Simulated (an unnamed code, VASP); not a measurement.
**GaSb2: VASP beside the unnamed code**

```
CELL_PARAMETERS angstrom
3.44502 0.00000 0.00000
-1.72251 2.98348 0.00000
0.00000 0.00000 13.39973
ATOMIC_POSITIONS crystal
Ga 0.33333 0.66667 0.25000
Ga 0.66667 0.33333 0.75000
Sb 0.33333 0.66667 0.62750
Sb 0.66667 0.33333 0.12750
Sb 0.33333 0.66667 0.87250
Sb 0.66667 0.33333 0.37250
```

Alike in both runs: task relaxation of cell and atoms; functional PBE; k mesh 6 × 6 × 2; occupations gaussian, width 0.1 eV; no spin polarisation.

|  | VASP | unnamed code |
| --- | --- | --- |
| version | VASP 6.6.1 | unnamed code |
| potentials or method | VASP PAW PBE potentials, release 64 (Ga_d, Sb), cutoff 600 eV | scalar-relativistic, plane waves, PAW |
| valence electrons in the cell | 46 | 86 |

The unnamed code gave:

| Item | Value |
| --- | --- |
| gap on the k mesh at the Fermi level, each at its own relaxed structure (eV) | none |
| relaxed volume (Å³/atom) | 27.47 |
| relaxed cell length with the largest relative difference (Å) | 4.160 |

Task: Estimate VASP's values.

Result: gap on the k mesh at the Fermi level, each at its own relaxed structure (eV): none; relaxed volume (Å³/atom): 27.40; relaxed cell length with the largest relative difference (Å): 4.151.

A gap of «none» marks a metal or a gap that the smearing closes. VASP's potentials hold 46 valence electrons a cell and the unnamed code's 86, so a difference there can come from the potentials and not from the codes.

Spin-orbit coupling is off throughout. Noted on VASP's run: the volume moved by over 15 %.

Run times:

- unnamed code: 104 s of wall time on 1 thread of an Intel Xeon Platinum 8375C (Ice Lake), started by `dft run input.yaml --threads 1 --pin off --max-ram 2560MiB --backend cpu --events-out ev --progress --plain --runs-dir out`.

Each run was timed once on a host shared with other jobs, which can slow it. The unnamed code's time covers its whole relaxation, of 17 steps. The unnamed code was a development build. These times show the scale of the cost.
